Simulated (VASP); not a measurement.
Input of a VASP 6.6.1 run:

The input INCAR:

```
SYSTEM = Hf
PREC = Accurate
ENCUT = 520
EDIFF = 1E-8
ISMEAR = -1
SIGMA = 0.05
LREAL = .False.
LASPH = .True.
NELM = 60
ALGO = Normal
ISIF = 2
LWAVE = .False.
LCHARG = .False.
GGA = PE
LEFG = .True.
NBANDS = 11
```

Contents of KPOINTS:

```
Automatic mesh
0
Gamma
  13 13 13
  0 0 0
```

The input POSCAR:

```
Hf
1.0
    0.0000000000      2.2424017025      2.2424017025
    2.2424017025      0.0000000000      2.2424017025
    2.2424017025      2.2424017025      0.0000000000
Hf
1
Direct
    0.0000000000      0.0000000000      0.0000000000
```

Potentials or basis: VASP PAW PBE potentials, release 64 (Hf_pv).

Run with:

```console
$ cat potpaw_PBE.64/Hf_pv/POTCAR > POTCAR
$ mpirun -np 1 vasp_std > vasp.out
```

Estimate the pressure.

-0.4 GPa.

Predict the band gap on the k mesh.

zero (band 5 reaches 6.09 eV, above the bottom of band 6 at 4.14 eV).

Caveat: without QUAD_EFG the Cq values of the log hold for a quadrupole moment of 1 mb, not for the nuclei; spin-orbit coupling is left out, which moves the levels of the heavy elements.

Run time: the VASP run behind this took 12 s of wall time on one MPI rank of Intel Xeon Platinum 8488C (Sapphire Rapids). The host was shared with other jobs, which can slow a run.
